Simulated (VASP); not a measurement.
Write the native input for VASP 6.6.1 that does the following.

```yaml
Task: single point
Functional: PBE
Potentials_or_basis: VASP PAW PBE potentials, release 64 (Gd)
Cutoff: 520 eV
k_mesh: 1 × 1 × 1
Occupations: fermi-dirac, width 0.1 eV
Spin: no spin polarisation
Dipole_correction: no
Further_INCAR_settings: ALGO = Normal; EDIFF = 1e-06; NBANDS = 15
```

The structure of Gd lies in POSCAR:

```
Gd
1.0
   11.0000000000      0.0000000000      0.0000000000
    0.0000000000     11.0000000000      0.0000000000
    0.0000000000      0.0000000000     11.0000000000
Gd
1
Direct
    0.5100000000      0.5200000000      0.4900000000
```

One way to write it, as run:

INCAR

```
SYSTEM = Gd
PREC     = Accurate       ! precision mode
ENCUT    = 520            ! plane-wave cutoff, eV
EDIFF    = 1E-6           ! SCF threshold, eV
ISMEAR   = -1             ! smearing method
SIGMA    = 0.1            ! smearing width, eV
LREAL    = .FALSE.        ! projectors in reciprocal space
LASPH    = .TRUE.         ! aspherical terms in the spheres
NELM     = 200            ! most SCF steps
ALGO     = Normal         ! electronic algorithm
ISIF     = 2              ! what is computed and relaxed
LWAVE    = .FALSE.        ! write WAVECAR
LCHARG   = .FALSE.        ! write CHGCAR
GGA      = PE             ! functional
NBANDS   = 15             ! bands
GGA_COMPAT= .FALSE.      
LMAXMIX  = 6              ! l up to which the mixer works
```

KPOINTS

```
Automatic mesh
0
G
  1 1 1
  0 0 0
```

Potentials or basis: VASP PAW PBE potentials, release 64 (Gd).

Run with:

```sh
$ cat potpaw_PBE.64/Gd/POTCAR > POTCAR
$ mpirun -np 1 vasp_gam > vasp.out
```

Results of the run:

```json
{"Gap between the frontier levels": "zero (filled and empty bands touch)"}
```

Caveat: spin-orbit coupling is left out, which moves the levels of the heavy elements; the run has no spin polarisation; semilocal functionals describe open f shells poorly, which spoils levels, moments and volumes.

It took 6.5 min on 1 thread of AMD EPYC 9R45 (Zen 5), with other jobs on the host, peak memory 0.92 GiB.
